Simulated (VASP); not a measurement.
Input of a VASP 6.6.1 run:

File INCAR:

```
PREC = Accurate ; ENCUT = 600
EDIFF = 1E-6 ; ISMEAR = -1
SIGMA = 0.05 ; LREAL = F
LASPH = T ; NELM = 120
ALGO = Normal ; ISIF = 2
LWAVE = F ; LCHARG = F
GGA = B5 ; ALDAX = 1.0
AGGAX = 1.0 ; AGGAC = 1.0
ALDAC = 0.0 ; NBANDS = 16
GGA_COMPAT = F
```

File KPOINTS:

```
regular mesh
0
Gamma
  12 12 7
```

The input POSCAR:

```
C
1.0
    2.6273469437      0.0000000000      0.0000000000
   -1.3136734718      2.2753491978      0.0000000000
    0.0000000000      0.0000000000      4.3731655021
C
4
Direct
    0.3333333333      0.6666666667      0.0626028893
    0.6666666667      0.3333333333      0.5626028893
    0.3333333333      0.6666666667      0.4373971107
    0.6666666667      0.3333333333      0.9373971107
```

Potentials or basis: VASP PAW PBE potentials, release 64 (C).

Command:

```sh
$ cat potpaw_PBE.64/C/POTCAR > POTCAR
$ mpirun -np 1 vasp_std > vasp.out
```

Question: Predict the largest force.

Answer: 0.116 eV/Å.

Question: What does it give for the pressure?

Answer: -37.2 GPa.

Question: Estimate the band gap on the k mesh.

Answer: 4.10 eV (least direct gap 4.89 eV).

Stress tensor (GPa, compression positive):
```
-37.14   0.00   0.00
  0.00 -37.14   0.00
  0.00   0.00 -37.40
```

Caveat: the cell stands under tension; the PAW data sets were made with another functional, which shifts forces and pressure a little. A k mesh can miss the band edges.

The BLYP single point behind this (4 atoms in its input) took 62 s of wall time on one MPI rank of Intel Xeon 8481C. The host was shared, so the time is rough.
